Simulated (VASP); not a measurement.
# CuSi16 (a cell with a defect) in VASP: a series of runs

Runs on CuSi16 (a cell with a defect). Level: PBE. Tasks: single point.

Everything below comes from runs of VASP 6.6.1. Logs are shortened: lines on timing, memory, paths and dates and some standing lists are left out, and cuts for length are marked.

## (1) The cell of the first run

The cell holds a defect, 17 atoms: a = 7.679 Å, b = 7.679 Å, c = 7.679 Å, α = 60.00°, β = 60.00°, γ = 60.00°.

## (2) Single point, PBE

File INCAR:

```
SYSTEM = CuSi16
PREC = Accurate ; ENCUT = 520
EDIFF = 1E-7 ; ISMEAR = 0
SIGMA = 0.02 ; LREAL = Auto
LASPH = .True. ; NELM = 100
ALGO = Normal ; ISIF = 2
LWAVE = .False. ; LCHARG = .False.
GGA = PE ; NBANDS = 52
NELECT = 74.0
```

File KPOINTS:

```
Automatic mesh
0
Gamma
  2 2 2
  0 0 0
```

File POSCAR:

```
CuSi16
1.0
    0.0000000000      5.4300000000      5.4300000000
    5.4300000000      0.0000000000      5.4300000000
    5.4300000000      5.4300000000      0.0000000000
Si Cu
16 1
Direct
   -0.0138352670     -0.0058052486      0.0308645488
    0.1251548803      0.1321583794      0.1283412523
    0.0005664825      0.0059784530      0.5027906077
    0.1206504604      0.0963493554      0.6600581952
   -0.0027439227      0.5065606814     -0.0015472376
    0.1224446593      0.6140546041      0.1383995396
    0.0079334254      0.4677558932      0.5138186924
    0.1293844383      0.6163026703      0.6262971455
    0.4978370166      0.0069495396     -0.0052970534
    0.6117882136      0.1321430939      0.1282519337
    0.4883915285      0.0058696133      0.5026900552
    0.6202886740      0.1352190608      0.6217713628
    0.4950736648      0.5065484346     -0.0016368324
    0.6249733886      0.6331663904      0.1141409761
    0.5010549724      0.5098404236      0.4854465009
    0.6255904236      0.6162937385      0.6261699816
    0.8596995396      0.8378746777      0.4405142726
```

Potentials or basis: VASP PAW PBE potentials, release 64 (Si, Cu).

On the command line:

```console
$ cat potpaw_PBE.64/Si/POTCAR potpaw_PBE.64/Cu/POTCAR > POTCAR
$ mpirun -np 1 vasp_std > vasp.out
```

OUTCAR:

```text
SYSTEM = CuSi16
   PREC = Accurate
   ENCUT = 520
   EDIFF = 1E-7
   ISMEAR = 0
   LREAL = Auto
   LASPH = .True.
   NELM = 100
   ISIF = 2
   GGA = PE
   NELECT = 74.0

 ion  position               nearest neighbor table
   1  0.986  0.994  0.031-   4 2.33  10 2.35   2 2.35   6 2.39  17 2.57
   2  0.125  0.132  0.128-   9 2.34   3 2.35   5 2.35   1 2.35
   3  0.001  0.006  0.503-   4 2.32   2 2.35  17 2.37  12 2.38   8 2.44
   4  0.121  0.096  0.660-   3 2.32  11 2.32   1 2.33   7 2.33
   5  0.997  0.507  0.998-  14 2.33   8 2.34   6 2.34   2 2.35
   6  0.122  0.614  0.138-   5 2.34  13 2.34   7 2.36   1 2.39  17 2.87
   7  0.008  0.468  0.514-   4 2.33  17 2.34   6 2.36  16 2.40   8 2.40
   8  0.129  0.616  0.626-  15 2.33   5 2.34   7 2.40   3 2.44  17 2.49
   9  0.498  0.007  0.995-   2 2.34  10 2.34  12 2.34  14 2.34
  10  0.612  0.132  0.128-   9 2.34  11 2.35  13 2.35   1 2.35
  11  0.488  0.006  0.503-   4 2.32  10 2.35  17 2.37  12 2.39  16 2.44
  12  0.620  0.135  0.622-   9 2.34  15 2.35   3 2.38  11 2.39  17 2.64
  13  0.495  0.507  0.998-  14 2.33  16 2.34   6 2.34  10 2.35
  14  0.625  0.633  0.114-  15 2.33   5 2.33  13 2.33   9 2.34
  15  0.501  0.510  0.485-  14 2.33   8 2.33  16 2.33  12 2.35
  16  0.626  0.616  0.626-  15 2.33  13 2.34   7 2.40  11 2.44  17 2.50
  17  0.860  0.838  0.441-   7 2.34   3 2.37  11 2.37   8 2.49  16 2.50   1 2.57  12 2.64   6 2.87

  LATTYP: Found a face centered cubic cell.
 ALAT       =    10.8600000000

  Lattice vectors:

 A1 = (   0.0000000000,   5.4300000000,   5.4300000000)
 A2 = (   5.4300000000,   0.0000000000,   5.4300000000)
 A3 = (   5.4300000000,   5.4300000000,   0.0000000000)

Analysis of symmetry for initial positions (statically):
=====================================================================
 Subroutine PRICEL returns:
 Original cell was already a primitive cell.

 Routine SETGRP: Setting up the symmetry group for a
 face centered cubic supercell.

 Subroutine GETGRP returns: Found  1 space group operations
 (whereof  1 operations were pure point group operations)
 out of a pool of 48 trial point group operations.

The static configuration has the point symmetry C_1 .

Analysis of symmetry for dynamics (positions and initial velocities):
=====================================================================
 Subroutine PRICEL returns:
 Original cell was already a primitive cell.

 Routine SETGRP: Setting up the symmetry group for a
 face centered cubic supercell.

 Subroutine GETGRP returns: Found  1 space group operations
 (whereof  1 operations were pure point group operations)
 out of a pool of 48 trial point group operations.

The dynamic configuration has the point symmetry C_1 .

 Subroutine INISYM returns: Found  1 space group operations
 (whereof  1 operations are pure point group operations),
 and found     1 'primitive' translations

----------------------------------------------------------------------------------------

                                     Primitive cell

  volume of cell :     320.2060

  direct lattice vectors                    reciprocal lattice vectors
     0.000000000  5.430000000  5.430000000    -0.092081031  0.092081031  0.092081031
     5.430000000  0.000000000  5.430000000     0.092081031 -0.092081031  0.092081031
     5.430000000  5.430000000  0.000000000     0.092081031  0.092081031 -0.092081031

  length of vectors
     7.679179644  7.679179644  7.679179644     0.159489025  0.159489025  0.159489025

  position of ions in fractional coordinates (direct lattice)
     0.986164733  0.994194751  0.030864549
     0.125154880  0.132158379  0.128341252
     0.000566482  0.005978453  0.502790608
     0.120650460  0.096349355  0.660058195
     0.997256077  0.506560681  0.998452762
     0.122444659  0.614054604  0.138399540
[... 9 lines left out ...]
     0.625590424  0.616293738  0.626169982
     0.859699540  0.837874678  0.440514273

  ion indices of the primitive-cell ions
   primitive index   ion index
                 1           1
                 2           2
                 3           3
                 4           4
                 5           5
                 6           6
[... 9 lines left out ...]
                16          16
                17          17

----------------------------------------------------------------------------------------

 KPOINTS: Automatic mesh

Automatic generation of k-mesh.
 Grid dimensions read from file:
 generate k-points for:    2    2    2

 Generating k-lattice:

  Cartesian coordinates                     Fractional coordinates (reciprocal lattice)
    -0.046040516  0.046040516  0.046040516     0.500000000  0.000000000  0.000000000
     0.046040516 -0.046040516  0.046040516     0.000000000  0.500000000  0.000000000
     0.046040516  0.046040516 -0.046040516     0.000000000  0.000000000  0.500000000

  Length of vectors
     0.079744512  0.079744512  0.079744512

  Shift w.r.t. Gamma in fractional coordinates (k-lattice)
     0.000000000  0.000000000  0.000000000

 Subroutine IBZKPT returns following result:
 ===========================================

 Found      8 irreducible k-points:

 Following reciprocal coordinates:
            Coordinates               Weight
  0.000000  0.000000  0.000000      1.000000
  0.500000  0.000000  0.000000      1.000000
  0.000000  0.500000  0.000000      1.000000
  0.000000  0.000000  0.500000      1.000000
  0.500000  0.500000  0.500000      1.000000
  0.500000  0.500000  0.000000      1.000000
  0.000000  0.500000  0.500000      1.000000
  0.500000  0.000000  0.500000      1.000000
   k-points           NKPTS =      8   k-points in BZ     NKDIM =      8   number of bands    NBANDS=     52
   number of dos      NEDOS =    301   number of ions     NIONS =     17
   total plane-waves  NPLWV = 216000
   dimension x,y,z NGX =    60 NGY =   60 NGZ =   60
   dimension x,y,z NGXF=   120 NGYF=  120 NGZF=  120
   ions per type =              16   1
   NGX,Y,Z   is equivalent  to a cutoff of  12.99, 12.99, 12.99 a.u.
   NGXF,Y,Z  is equivalent  to a cutoff of  25.98, 25.98, 25.98 a.u.
 SYSTEM =  CuSi16
   PREC   = accura    normal or accurate (medium, high low for compatibility)
   ISTART =      0    job   : 0-new  1-cont  2-samecut
   ICHARG =      2    charge: 1-file 2-atom 10-const
   ISPIN  =      1    spin polarized calculation?
   LNONCOLLINEAR =      F non collinear calculations
   LSORBIT =      F    spin-orbit coupling
   LASPH  =      T    aspherical Exc in radial PAW
   ENCUT  =  520.0 eV  38.22 Ry    6.18 a.u.  14.28 14.28 14.28*2*pi/ulx,y,z
   NELM   =    100;   NELMIN=  2; NELMDL= -5     # of ELM steps
   EDIFF  = 0.1E-06   stopping-criterion for ELM
   LREAL  =      T    real-space projection
   EDIFFG = 0.1E-05   stopping-criterion for IOM
   NSW    =      0    number of steps for IOM
   IBRION =     -1    ionic relax: 0-MD 1-quasi-New 2-CG
   NFREE  =      0    steps in history (QN), initial steepest desc. (CG)
   ISIF   =      2    stress and relaxation
   ISYM   =      2    0-nonsym 1-usesym 2-fastsym
   POTIM  = 0.5000    time-step for ionic-motion
   TEBEG  =    0.0;   TEEND  =   0.0 temperature during run
   PSTRESS=    0.0 pullay stress
   NELECT =      74.0000    total number of electrons
   NUPDOWN=      -1.0000    fix difference up-down
   EMIN   =  10.00;   EMAX   =-10.00  energy-range for DOS
   EFERMI =   0.00;   METHOD = LEGACY
   ISMEAR =     0;   SIGMA  =   0.02  broadening in eV -4-tet -1-fermi 0-gaus
   EFERMI_NEDOS =   21; number of points for ismear=-14 and -15
   IALGO  =     38    algorithm
   IMIX   =      4    mixing-type and parameters
     AMIX     =   0.40;   BMIX     =  1.00
     AMIX_MAG =   1.60;   BMIX_MAG =  1.00
  volume/ion in A,a.u.               =      18.84       127.11
  Fermi-wavevector in a.u.,A,eV,Ry     =   1.004636  1.898488 13.732283  1.009294
  Thomas-Fermi vector in A             =   2.137265
   LORBIT       =      0    0 simple, 1 ext, 2 COOP (PROOUT), +10 PAW based schemes
   GGA     = PE    functional components
   LHFCALC =     F    Hartree Fock is set to
   AEXX    =    0.0000 exact exchange contribution
   IVDW    =     0    specifies the selected vdW correction
   LEPSILON=     F    determine dielectric tensor
   LRPA    =     F    only Hartree local field effects (RPA)
 non-spin polarized calculation
 Gauss-broadening in eV      SIGMA  =   0.02
  energy-cutoff  :      520.00
  volume of cell :      320.21
 maximum number of plane-waves:      8646
 NGX is ok and might be reduce to    60

 number of electron      74.0000000 magnetization

 Free energy of the ion-electron system (eV)
  ---------------------------------------------------
  ext. energy  EPLUGINS =         0.00000000
  ---------------------------------------------------
  free energy    TOTEN  =       -94.22059953 eV

  energy without entropy =      -94.22059953  energy(sigma->0) =      -94.22059953

 E-fermi :   6.3829     XC(G=0):  -9.6085

 val. band max:        6.2829652618   @ k =   0.0000   0.0000   0.0000
 cond. band min:       6.4969600752   @ k =   0.0000   0.0000   0.0000
 fundamental gap:      0.2139948134
 Fermi energy:         6.3829434093

 k-point     1 :       0.0000    0.0000    0.0000
  band No.  band energies     occupation
      1      -5.8951      2.00000
      2      -3.5324      2.00000
      3      -3.5175      2.00000
      4      -3.4848      2.00000
      5      -3.4664      2.00000
      6      -2.0291      2.00000
[... 41 lines left out ...]
     48       8.4692      0.00000
     49       8.6256      0.00000

 k-point     2 :       0.5000    0.0000    0.0000
  band No.  band energies     occupation
      1      -5.2081      2.00000
      2      -4.9543      2.00000
      3      -3.3021      2.00000
      4      -3.2612      2.00000
      5      -3.1595      2.00000
      6      -3.0379      2.00000
[... 41 lines left out ...]
     48       9.8015      0.00000
     49       9.9606      0.00000

 k-point     3 :       0.0000    0.5000    0.0000
  band No.  band energies     occupation
      1      -5.1925      2.00000
      2      -4.9793      2.00000
      3      -3.3192      2.00000
      4      -3.2131      2.00000
      5      -3.1578      2.00000
      6      -3.0355      2.00000
[... 41 lines left out ...]
     48       9.7663      0.00000
     49       9.8729      0.00000

 k-point     4 :       0.0000    0.0000    0.5000
  band No.  band energies     occupation
      1      -5.2500      2.00000
      2      -4.9078      2.00000
      3      -3.2615      2.00000
      4      -3.2453      2.00000
      5      -3.1942      2.00000
      6      -3.0544      2.00000
[... 41 lines left out ...]
     48       9.8034      0.00000
     49       9.8504      0.00000

 k-point     5 :       0.5000    0.5000    0.5000
  band No.  band energies     occupation
      1      -5.2079      2.00000
      2      -4.9547      2.00000
      3      -3.3023      2.00000
      4      -3.2609      2.00000
      5      -3.1594      2.00000
      6      -3.0377      2.00000
[... 41 lines left out ...]
     48       9.8008      0.00000
     49       9.9605      0.00000

 k-point     6 :       0.5000    0.5000    0.0000
  band No.  band energies     occupation
      1      -4.9341      2.00000
      2      -4.7181      2.00000
      3      -3.8750      2.00000
      4      -3.7783      2.00000
      5      -3.7468      2.00000
      6      -3.7385      2.00000
[... 41 lines left out ...]
     48      10.4844      0.00000
     49      10.5118      0.00000

 k-point     7 :       0.0000    0.5000    0.5000
  band No.  band energies     occupation
      1      -4.9270      2.00000
      2      -4.7274      2.00000
      3      -3.8763      2.00000
      4      -3.7671      2.00000
      5      -3.7595      2.00000
      6      -3.7316      2.00000
[... 41 lines left out ...]
     48      10.4836      0.00000
     49      10.5228      0.00000

 k-point     8 :       0.5000    0.0000    0.5000
  band No.  band energies     occupation
      1      -4.9343      2.00000
      2      -4.7179      2.00000
      3      -3.8749      2.00000
      4      -3.7784      2.00000
      5      -3.7467      2.00000
      6      -3.7387      2.00000
[... 41 lines left out ...]
     48      10.4843      0.00000
     49      10.5117      0.00000
 [bands above 49 left out]

------------------------ aborting loop because EDIFF is reached ----------------------------------------

  FORCE on cell =-STRESS in cart. coord.  units (eV):
  Direction    XX          YY          ZZ          XY          YZ          ZX
  --------------------------------------------------------------------------------------
  -------------------------------------------------------------------------------------
  Total       -2.1033586     -1.4411146     -1.4519791     -0.0799394      0.5783165      0.0757656
  in kB      -10.5243291     -7.2107364     -7.2650978     -0.3999834      2.8936547      0.3790997
  external PRESSURE =      -8.3333878 kB  Pullay stress =       0.0000000 kB

 VOLUME and BASIS-vectors are now :
 -----------------------------------------------------------------------------
  energy-cutoff  :      520.00
  volume of cell :      320.21
      direct lattice vectors                 reciprocal lattice vectors
     0.000000000  5.430000000  5.430000000    -0.092081031  0.092081031  0.092081031
     5.430000000  0.000000000  5.430000000     0.092081031 -0.092081031  0.092081031
     5.430000000  5.430000000  0.000000000     0.092081031  0.092081031 -0.092081031

 POSITION                                       TOTAL-FORCE (eV/Angst)
 -----------------------------------------------------------------------------------
      5.56607      5.52247     10.75335        -0.005697      0.000177      0.000578
      1.41451      1.37648      1.39721        -0.003682      0.002281     -0.001887
      2.76262      2.73323      0.03554         0.004194      0.011629      0.004564
      4.10729      4.23925      1.17831         0.008826     -0.003347      0.002891
      8.17222     10.83670      8.16572        -0.003259      0.000636      0.003043
      4.08583      1.41638      3.99919        -0.001297     -0.002446      0.002781
[... 9 lines left out ...]
      6.74658      6.79706      6.74343        -0.000447     -0.005511     -0.007195
      6.94165      7.06016      9.21783         0.014478     -0.003373      0.001111
 -----------------------------------------------------------------------------------
    total drift:                               -0.002688      0.001945      0.001168

  FREE ENERGIE OF THE ION-ELECTRON SYSTEM (eV)
  ---------------------------------------------------
  free  energy   TOTEN  =       -94.2205995259 eV

  energy  without entropy=      -94.2205995259  energy(sigma->0) =      -94.22059953
```

Run time: 13 min. Hardware: 1 thread of Intel Xeon 8259CL, shared host; peak memory 0.5 GiB.

Results:

| Property | Result |
| --- | --- |
| Free energy | -94.2206 eV |
| Largest force | 0.015 eV/Å |

Forces on the atoms (eV/Å):
```
Si  -0.006  0.000  0.001
Si  -0.004  0.002 -0.002
Si   0.004  0.012  0.005
Si   0.009 -0.003  0.003
Si  -0.003  0.001  0.003
Si  -0.001 -0.002  0.003
Si  -0.003  0.004  0.000
Si  -0.002  0.003  0.005
Si   0.000 -0.001  0.002
Si  -0.003  0.001 -0.004
Si   0.009 -0.007 -0.009
Si   0.000 -0.002  0.001
Si  -0.003 -0.002  0.000
Si  -0.006  0.000  0.000
Si  -0.005  0.003 -0.001
Si   0.000 -0.006 -0.007
Cu   0.014 -0.003  0.001
```

Levels at points of the mesh, in eV from the Fermi level:
```tsv
k point	band 34	band 35	band 36	band 37	band 38	band 39	band 40	band 41
(0.00, 0.00, 0.00)	-0.92	-0.63	-0.19	-0.10	0.11	0.50	0.61	0.63
(0.50, 0.00, 0.00)	-0.91	-0.85	-0.82	-0.71	0.57	1.13	1.30	1.32
(0.00, 0.50, 0.00)	-0.93	-0.87	-0.79	-0.77	0.48	1.21	1.31	1.35
(0.00, 0.00, 0.50)	-0.89	-0.87	-0.68	-0.52	0.54	1.04	1.32	1.37
(0.50, 0.50, 0.50)	-0.91	-0.85	-0.82	-0.71	0.57	1.13	1.30	1.32
(0.50, 0.50, 0.00)	-1.53	-1.43	-1.41	-1.00	0.67	1.04	2.00	2.08
(0.00, 0.50, 0.50)	-1.49	-1.48	-1.40	-1.05	0.68	1.03	2.00	2.06
(0.50, 0.00, 0.50)	-1.53	-1.43	-1.41	-1.00	0.66	1.04	1.99	2.08
```

Caveat: the k points lie up to 0.50 Å⁻¹ apart; the cell carries a net charge on a neutralising background, which shifts energy and pressure; the cell is charged against a uniform background, so pressure and absolute levels hang on convention.

## (3) Single point, PBE

File INCAR:

```
SYSTEM = CuSi16
ALGO = Normal
EDIFF = 1E-6
ENCUT = 520
GGA = PE
ISIF = 2
ISMEAR = 0
LASPH = .True.
LCHARG = .True.
LELF = .True.
LREAL = Auto
LVHAR = .True.
LWAVE = .False.
NBANDS = 52
NELECT = 74.0
NELM = 80
PREC = Accurate
SIGMA = 0.02
```

File KPOINTS:

```
k-points
0
Gamma
  2 2 2
  0 0 0
```

File POSCAR:

```
CuSi16
1.0
    0.0000000000      5.4300000000      5.4300000000
    5.4300000000      0.0000000000      5.4300000000
    5.4300000000      5.4300000000      0.0000000000
Si Cu
16 1
Direct
   -0.0025383978      0.0040240331     -0.0000074586
    0.1230111418      0.1341757827      0.1194144567
   -0.0125815838     -0.0014581952      0.4947233886
    0.1260205341      0.0921625230      0.6320418969
   -0.0066069982      0.5086718232      0.0006970534
    0.1259842541      0.6152523941      0.1337593923
    0.0080174033      0.4634728361      0.5150923573
    0.1207223757      0.6148881215      0.6280404236
    0.4958168508      0.0077302947      0.0032223757
    0.6193257827      0.1347241252      0.1257977901
    0.4939381215      0.0039401473      0.5042486188
    0.6124748619      0.1341853591      0.6304612339
    0.4979858195      0.5093852670      0.0050950276
    0.6212661142      0.6341066298      0.1286933702
    0.4934152855      0.5087198895      0.5008106814
    0.6271030387      0.6152417127      0.6329776243
    0.8717598527      0.8350581952      0.3775324125
```

Potentials or basis: VASP PAW PBE potentials, release 64 (Si, Cu).

On the command line:

```console
$ cat potpaw_PBE.64/Si/POTCAR potpaw_PBE.64/Cu/POTCAR > POTCAR
$ mpirun -np 1 vasp_std > vasp.out
```

Wall time 13 min (1 thread of Intel Xeon 8259CL, shared host); peak memory 0.5 GiB.

The run converged. Its results:

```
Free energy   : -94.2183 eV
Largest force : 0.014 eV/Å
```

Forces in eV/Å, atoms in the order of the input:
```
Si   0.002 -0.006  0.008
Si   0.004  0.004 -0.005
Si  -0.008  0.002  0.007
Si   0.005  0.002  0.002
Si  -0.001 -0.003 -0.004
Si  -0.004  0.004 -0.003
Si  -0.007  0.009  0.005
Si   0.001 -0.006  0.003
Si   0.001  0.001 -0.001
Si   0.006  0.005 -0.007
Si  -0.002 -0.012  0.005
Si   0.001 -0.005 -0.004
Si  -0.004  0.002  0.004
Si  -0.001  0.002  0.000
Si   0.000  0.002  0.002
Si   0.002 -0.005 -0.012
Cu   0.004  0.004 -0.001
```

Levels at points of the mesh, in eV from the Fermi level:
```
           k point  band 33  band 34  band 35  band 36  band 37  band 38  band 39  band 40  band 41  band 42
(0.00, 0.00, 0.00)    -0.88    -0.82    -0.58    -0.15    -0.09     0.19     0.62     0.66     0.67     0.71
(0.50, 0.00, 0.00)    -1.93    -0.85    -0.79    -0.74    -0.64     0.62     1.17     1.35     1.38     1.52
(0.00, 0.50, 0.00)    -1.95    -0.88    -0.84    -0.70    -0.69     0.50     1.29     1.39     1.40     1.47
(0.00, 0.00, 0.50)    -1.93    -0.85    -0.79    -0.74    -0.65     0.62     1.17     1.35     1.38     1.51
(0.50, 0.50, 0.50)    -1.96    -0.84    -0.81    -0.67    -0.53     0.61     1.11     1.35     1.40     1.58
(0.50, 0.50, 0.00)    -1.76    -1.47    -1.38    -1.36    -0.91     0.72     1.11     2.07     2.14     2.17
(0.00, 0.50, 0.50)    -1.76    -1.48    -1.38    -1.36    -0.90     0.71     1.11     2.07     2.14     2.17
(0.50, 0.00, 0.50)    -1.81    -1.44    -1.42    -1.35    -0.95     0.73     1.10     2.07     2.11     2.21
```

Caveat: the k points lie up to 0.50 Å⁻¹ apart; the cell carries a net charge on a neutralising background, which shifts energy and pressure; the cell is charged against a uniform background, so pressure and absolute levels hang on convention.
